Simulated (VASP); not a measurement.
Runs of VASP 6.6.1 on I. Symmetry: Fmmm, No. 69, orthorhombic system. The conventional cell has a = 4.384 Å, b = 4.731 Å, c = 7.820 Å, α = 90.00°, β = 90.00°, γ = 90.00°. I (site symmetry mmm) has 4 I at 3.23 Å within 4.2 Å. 

```csv
task,level,potentials or basis,spin,cell,k mesh,cutoff (eV),smearing,gap on the mesh (eV),pressure (GPa),relaxed volume (Å³/atom)
relaxation of cell and atoms,BLYP,"VASP PAW PBE potentials, release 64 (I)",off,relaxed,9 × 9 × 9,600,fermi-dirac 0.05 eV,none,0.0,75.27
relaxation of cell and atoms,PBEsol+D4,"VASP PAW PBE potentials, release 64 (I)",off,relaxed,9 × 9 × 9,600,fermi-dirac 0.05 eV,none,0.0,(a)
single point,RPBE,"VASP PAW PBE potentials, release 64 (I)",off,as given,9 × 9 × 9,520,fermi-dirac 0.05 eV,none,1.8,-
single point,PBE,"VASP PAW PBE potentials, release 64 (I)",off,as given,6 × 6 × 6,520,fermi-dirac 0.04 eV,none,(c),-
relaxation of cell and atoms,revPBE+D4,"VASP PAW PBE potentials, release 64 (I)",off,relaxed,9 × 9 × 9,600,fermi-dirac 0.05 eV,none,0.0,36.21
single point,LDA,"VASP PAW LDA potentials, release 64 (I)","non-collinear, zero start, SOC",as given,7 × 7 × 7,520,fermi-dirac 0.05 eV,-,(b),-
single point,PBE,"VASP PAW PBE potentials, release 64 (I)",off,as given,9 × 9 × 9,520,gaussian 0.028 eV,none,0.4,-
single point,LDA,"VASP PAW LDA potentials, release 64 (I)",off,as given,5 × 5 × 5,520,fermi-dirac 0.05 eV,none,-2.3,-
```

Fill in the values left out.

(a) 34.78; (b) -1.7; (c) 0.6.

Caveats: some runs use coarse meshes; spin-orbit coupling is left out, which moves the levels of the heavy elements (at least some runs); an odd number of electrons without spin polarisation forces a metal (at least some runs); a magnetic or distorted state may lie lower (at least some runs); the PAW data sets were made with another functional, which shifts forces and pressure a little (at least some runs); the volume moved by over 15 % at a fixed basis, so the end points are rough (at least some runs).

A k mesh can miss the band edges, and rows without SOC leave out spin-orbit coupling on I.

A gap of «none» marks levels without a gap at the run's occupations.

Wall time of the runs: PBE single point (2 runs), 9.2 to 20 s each; RPBE single point, 16 s; LDA single point, 22 s; LDA single point with spin-orbit coupling, 49 s; revPBE+D4 cell relaxation, 3.5 min; PBEsol+D4 cell relaxation, 3.8 min; BLYP cell relaxation, 31 min. They ran on one MPI rank of various AMD EPYC and Intel Xeon processors. Launch command of the longest: `mpirun -np 1 vasp_std > vasp.out`. Each time covers all that its run computed. The hosts were shared, so the times are rough.
